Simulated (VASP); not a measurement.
Write the native input for VASP 6.6.1 that does the following.

```yaml
Task: single point
Functional: PBE
Potentials_or_basis: VASP PAW PBE potentials, release 64 (Be, Li_sv)
Cutoff: 520 eV
k_mesh: 4 × 4 × 3
Occupations: gaussian, width 0.1 eV
Spin: no spin polarisation
Dipole_correction: no
Further_INCAR_settings: LREAL = Auto; ALGO = Normal; EDIFF = 1e-06; NBANDS = 32
```

The structure of LiBe16 (a cell with a defect) lies in POSCAR:

```
LiBe16
1.0
   -2.2900000000     -3.9663960000      0.0000000000
    3.4350000000     -1.9831980000      0.0000000000
    0.0000000000      0.0000000000      7.1768600000
Be Li
16 1
Direct
    0.7345519098      0.4968340243      0.0096802780
    0.5062086794      0.3051207790      0.2509654640
    0.7507854872      0.4882858124      0.4989080183
    0.5792250167      0.2750644216      0.7551342788
    0.5155411912     -0.0131961200      0.0029041949
    0.2618906043      0.8000094567      0.2374463205
    0.5057030779     -0.0216794619      0.4900945539
    0.1998500486      1.0939384603      0.7196676541
    0.2548543721      0.4278048071      0.0067855580
    0.0030282353      0.3083105266      0.2464499795
    0.2536667460      0.4432826341      0.4944511945
   -0.0227970167      0.4628660355      0.7690431470
    0.0110657175     -0.0573518215     -0.0192522914
    0.7579758919      0.8141952817      0.2428348888
    0.0117235361     -0.0486346732      0.4728006398
    0.7920317903      0.8689880058      0.7268740090
    0.3803042725      0.6869105630      0.7572280914
```

These files were run (other wordings do the same):

INCAR

```
SYSTEM = LiBe16
  PREC = Accurate
  ENCUT = 520
  EDIFF = 1E-6
  ISMEAR = 0
  SIGMA = 0.1
  LREAL = Auto
  LASPH = .True.
  NELM = 60
  ALGO = Normal
  ISIF = 2
  LWAVE = .False.
  LCHARG = .False.
  GGA = PE
  NBANDS = 32
```

KPOINTS

```
regular mesh
0
Gamma
  4 4 3
  0 0 0
```

Potentials or basis: VASP PAW PBE potentials, release 64 (Be, Li_sv).

The run is started by

```sh
$ cat potpaw_PBE.64/Be/POTCAR potpaw_PBE.64/Li_sv/POTCAR > POTCAR
$ mpirun -np 1 vasp_std > vasp.out
```

Results of the run:

```
Largest force          : 0.088 eV/Å
Band gap on the k mesh : zero (an odd number of electrons rules out a gap without spin polarisation)
```

Caveat: the k points lie up to 0.40 Å⁻¹ apart, too coarse for converged energies and pressures of a metal.

Wall time 89 s on 1 thread of Intel(R) Xeon(R) 6975P-C (Granite Rapids), on a shared host, peak memory 0.25 GiB.
